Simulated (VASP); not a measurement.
# Bi2Te3 (R-3m) in VASP: notebook, part 2 of 2

VASP 6.6.1.

## 3. Single point, LDA

This run uses another cell than the first one, of 32.71 Å³/atom.

INCAR reads:

```
PREC = Accurate ; ENCUT = 500
EDIFF = 1E-6 ; ISMEAR = 0
SIGMA = 0.02 ; LREAL = F
LASPH = T ; NELM = 120
ALGO = Normal ; ISIF = 2
LWAVE = F ; LCHARG = F
NBANDS = 32 ; GGA_COMPAT = F
```

KPOINTS reads:

```
regular mesh
0
Gamma
  9 9 9
```

POSCAR reads:

```
Bi2Te3
1.0
    2.1768270044      1.2567916569      9.9620677761
   -2.1768270044      1.2567916569      9.9620677761
    0.0000000000     -2.5135833139      9.9620677761
Bi Te
2 3
Direct
    0.5997556977      0.5997556977      0.5997556977
    0.4002443023      0.4002443023      0.4002443023
    0.7909750266      0.7909750266      0.7909750266
    1.0000000000      0.0000000000      0.0000000000
    0.2090249734      0.2090249734      0.2090249734
```

Potentials or basis: VASP PAW LDA potentials, release 64 (Bi_d, Te).

Started as:

```console
$ cat potpaw_LDA.64/Bi_d/POTCAR potpaw_LDA.64/Te/POTCAR > POTCAR
$ mpirun -np 1 vasp_std > vasp.out
```

OUTCAR:

```text
PREC = Accurate
   ENCUT = 500
   EDIFF = 1E-6
   ISMEAR = 0
   LREAL = F
   LASPH = T
   NELM = 120
   ISIF = 2

 ion  position               nearest neighbor table
   1  0.600  0.600  0.600-   5 3.04   5 3.04   5 3.04   4 3.21   4 3.21   4 3.21
   2  0.400  0.400  0.400-   3 3.04   3 3.04   3 3.04   4 3.21   4 3.21   4 3.21
   3  0.791  0.791  0.791-   2 3.04   2 3.04   2 3.04   5 3.57   5 3.57   5 3.57
   4  0.000  0.000  0.000-   1 3.21   2 3.21   1 3.21   1 3.21   2 3.21   2 3.21
   5  0.209  0.209  0.209-   1 3.04   1 3.04   1 3.04   3 3.57   3 3.57   3 3.57

  LATTYP: Found a trigonal (rhomboedric) cell.
 ALAT       =    10.2742832087
 COS(alpha) =     0.9102210002

  Lattice vectors:

 A1 = (   2.1768270044,   1.2567916569,   9.9620677761)
 A2 = (  -2.1768270044,   1.2567916569,   9.9620677761)
 A3 = (   0.0000000000,  -2.5135833139,   9.9620677761)

Analysis of symmetry for initial positions (statically):
=====================================================================
 Subroutine PRICEL returns:
 Original cell was already a primitive cell.

 Routine SETGRP: Setting up the symmetry group for a
 trigonal (rhombohedral) supercell.

 Subroutine GETGRP returns: Found 12 space group operations
 (whereof 12 operations were pure point group operations)
 out of a pool of 12 trial point group operations.

The static configuration has the point symmetry D_3d.

Analysis of symmetry for dynamics (positions and initial velocities):
=====================================================================
 Subroutine PRICEL returns:
 Original cell was already a primitive cell.

 Routine SETGRP: Setting up the symmetry group for a
 trigonal (rhombohedral) supercell.

 Subroutine GETGRP returns: Found 12 space group operations
 (whereof 12 operations were pure point group operations)
 out of a pool of 12 trial point group operations.

The dynamic configuration has the point symmetry D_3d.

 Subroutine INISYM returns: Found 12 space group operations
 (whereof 12 operations are pure point group operations),
 and found     1 'primitive' translations

----------------------------------------------------------------------------------------

                                     Primitive cell

  volume of cell :     163.5264

  direct lattice vectors                    reciprocal lattice vectors
     2.176827004  1.256791657  9.962067776     0.229692116  0.132612805  0.033460256
    -2.176827004  1.256791657  9.962067776    -0.229692116  0.132612805  0.033460256
     0.000000000 -2.513583314  9.962067776     0.000000000 -0.265225610  0.033460256

  length of vectors
    10.274283209 10.274283209 10.274283209     0.267327912  0.267327912  0.267327912

  position of ions in fractional coordinates (direct lattice)
     0.599755698  0.599755698  0.599755698
     0.400244302  0.400244302  0.400244302
     0.790975027  0.790975027  0.790975027
     0.000000000  0.000000000  0.000000000
     0.209024973  0.209024973  0.209024973

  ion indices of the primitive-cell ions
   primitive index   ion index
                 1           1
                 2           2
                 3           3
                 4           4
[... 25 lines left out ...]

 Found     85 irreducible k-points:

 Following reciprocal coordinates:
            Coordinates               Weight
  0.000000  0.000000  0.000000      1.000000
  0.111111  0.000000  0.000000      6.000000
  0.222222  0.000000  0.000000      6.000000
  0.333333  0.000000  0.000000      6.000000
  0.444444  0.000000  0.000000      6.000000
  0.111111  0.111111  0.000000      6.000000
[... 16 lines left out ...]
 -0.333333  0.333333  0.000000      6.000000
  0.444444  0.444444  0.000000      6.000000
 [... further k-points ...]
   k-points           NKPTS =     85   k-points in BZ     NKDIM =     85   number of bands    NBANDS=     32
   number of dos      NEDOS =    301   number of ions     NIONS =      5
   total plane-waves  NPLWV = 512000
   dimension x,y,z NGX =    80 NGY =   80 NGZ =   80
   dimension x,y,z NGXF=   160 NGYF=  160 NGZF=  160
   ions per type =               2   3
   NGX,Y,Z   is equivalent  to a cutoff of  12.94, 12.94, 12.94 a.u.
   NGXF,Y,Z  is equivalent  to a cutoff of  25.89, 25.89, 25.89 a.u.
 SYSTEM =  unknown system
   PREC   = accura    normal or accurate (medium, high low for compatibility)
   ISTART =      0    job   : 0-new  1-cont  2-samecut
   ICHARG =      2    charge: 1-file 2-atom 10-const
   ISPIN  =      1    spin polarized calculation?
   LNONCOLLINEAR =      F non collinear calculations
   LSORBIT =      F    spin-orbit coupling
   LASPH  =      T    aspherical Exc in radial PAW
   ENCUT  =  500.0 eV  36.75 Ry    6.06 a.u.  18.73 18.73 18.73*2*pi/ulx,y,z
   NELM   =    120;   NELMIN=  2; NELMDL= -5     # of ELM steps
   EDIFF  = 0.1E-05   stopping-criterion for ELM
   LREAL  =      F    real-space projection
   EDIFFG = 0.1E-04   stopping-criterion for IOM
   NSW    =      0    number of steps for IOM
   IBRION =     -1    ionic relax: 0-MD 1-quasi-New 2-CG
   NFREE  =      0    steps in history (QN), initial steepest desc. (CG)
   ISIF   =      2    stress and relaxation
   ISYM   =      2    0-nonsym 1-usesym 2-fastsym
   POTIM  = 0.5000    time-step for ionic-motion
   TEBEG  =    0.0;   TEEND  =   0.0 temperature during run
   PSTRESS=    0.0 pullay stress
   NELECT =      48.0000    total number of electrons
   NUPDOWN=      -1.0000    fix difference up-down
   EMIN   =  10.00;   EMAX   =-10.00  energy-range for DOS
   EFERMI =   0.00;   METHOD = LEGACY
   ISMEAR =     0;   SIGMA  =   0.02  broadening in eV -4-tet -1-fermi 0-gaus
   EFERMI_NEDOS =   21; number of points for ismear=-14 and -15
   IALGO  =     38    algorithm
   IMIX   =      4    mixing-type and parameters
     AMIX     =   0.40;   BMIX     =  1.00
     AMIX_MAG =   1.60;   BMIX_MAG =  1.00
  volume/ion in A,a.u.               =      32.71       220.71
  Fermi-wavevector in a.u.,A,eV,Ry     =   1.087993  2.056008 16.105595  1.183728
  Thomas-Fermi vector in A             =   2.224164
   LORBIT       =      0    0 simple, 1 ext, 2 COOP (PROOUT), +10 PAW based schemes
   GGA     = CA    functional components
   LHFCALC =     F    Hartree Fock is set to
   AEXX    =    0.0000 exact exchange contribution
   IVDW    =     0    specifies the selected vdW correction
   LEPSILON=     F    determine dielectric tensor
   LRPA    =     F    only Hartree local field effects (RPA)
 non-spin polarized calculation
 Gauss-broadening in eV      SIGMA  =   0.02
  energy-cutoff  :      500.00
  volume of cell :      163.53
 maximum number of plane-waves:      4174
 NGX is ok and might be reduce to    80

 number of electron      48.0000002 magnetization

 Free energy of the ion-electron system (eV)
  ---------------------------------------------------
  ext. energy  EPLUGINS =         0.00000000
  ---------------------------------------------------
  free energy    TOTEN  =       -21.60647409 eV

  energy without entropy =      -21.60647409  energy(sigma->0) =      -21.60647409

 E-fermi :   6.5681     XC(G=0):  -9.7343

 val. band max:        6.4996869435   @ k =   0.0000   0.0000   0.0000
 cond. band min:       6.6364141413   @ k =   0.0000   0.0000   0.0000
 fundamental gap:      0.1367271978
 Fermi energy:         6.5680909519

 k-point     1 :       0.0000    0.0000    0.0000
  band No.  band energies     occupation
      1     -16.6891      2.00000
      2     -16.6891      2.00000
      3     -16.6873      2.00000
      4     -16.6873      2.00000
      5     -16.6750      2.00000
      6     -16.6734      2.00000
[... 829 lines left out ...]
     31      11.4717      0.00000
     32      12.0838      0.00000

 [... further k-points ...]

------------------------ aborting loop because EDIFF is reached ----------------------------------------

  FORCE on cell =-STRESS in cart. coord.  units (eV):
  Direction    XX          YY          ZZ          XY          YZ          ZX
  --------------------------------------------------------------------------------------
  -------------------------------------------------------------------------------------
  Total        0.1047021      0.1047021      0.1072017      0.0000000     -0.0000000      0.0000000
  in kB        1.0258362      1.0258362      1.0503262      0.0000000     -0.0000000      0.0000000
  external PRESSURE =       1.0339995 kB  Pullay stress =       0.0000000 kB

 VOLUME and BASIS-vectors are now :
 -----------------------------------------------------------------------------
  energy-cutoff  :      500.00
  volume of cell :      163.53
      direct lattice vectors                 reciprocal lattice vectors
     2.176827004  1.256791657  9.962067776     0.229692116  0.132612805  0.033460256
    -2.176827004  1.256791657  9.962067776    -0.229692116  0.132612805  0.033460256
     0.000000000 -2.513583314  9.962067776     0.000000000 -0.265225610  0.033460256

 POSITION                                       TOTAL-FORCE (eV/Angst)
 -----------------------------------------------------------------------------------
      0.00000     -0.00000     17.92442         0.000000     -0.000000      0.020035
      0.00000     -0.00000     11.96178         0.000000      0.000000     -0.020035
      0.00000     -0.00000     23.63924         0.000000     -0.000000      0.034742
      0.00000      0.00000      0.00000        -0.000000      0.000000      0.000000
      0.00000     -0.00000      6.24696         0.000000      0.000000     -0.034742
 -----------------------------------------------------------------------------------
    total drift:                                0.000000     -0.000000     -0.000000

  FREE ENERGIE OF THE ION-ELECTRON SYSTEM (eV)
  ---------------------------------------------------
  free  energy   TOTEN  =       -21.6064740856 eV

  energy  without entropy=      -21.6064740854  energy(sigma->0) =      -21.60647409
```

Wall time 49 min (1 thread of Oxide Virtual Turin-like, shared host); peak memory 0.85 GiB.

Results:

| Quantity | Value |
| --- | --- |
| Free energy | -21.6065 eV |
| Pressure | 0.1 GPa |
| Largest force | 0.035 eV/Å |
| Band gap on the k mesh | 0.14 eV |

Forces in eV/Å, atoms in the order of the input:
```
Bi   0.000  0.000  0.020
Bi   0.000  0.000 -0.020
Te   0.000  0.000  0.035
Te   0.000  0.000  0.000
Te   0.000  0.000 -0.035
```

Caveat: spin-orbit coupling is left out, which moves the levels of the heavy elements. A k mesh can miss the band edges.
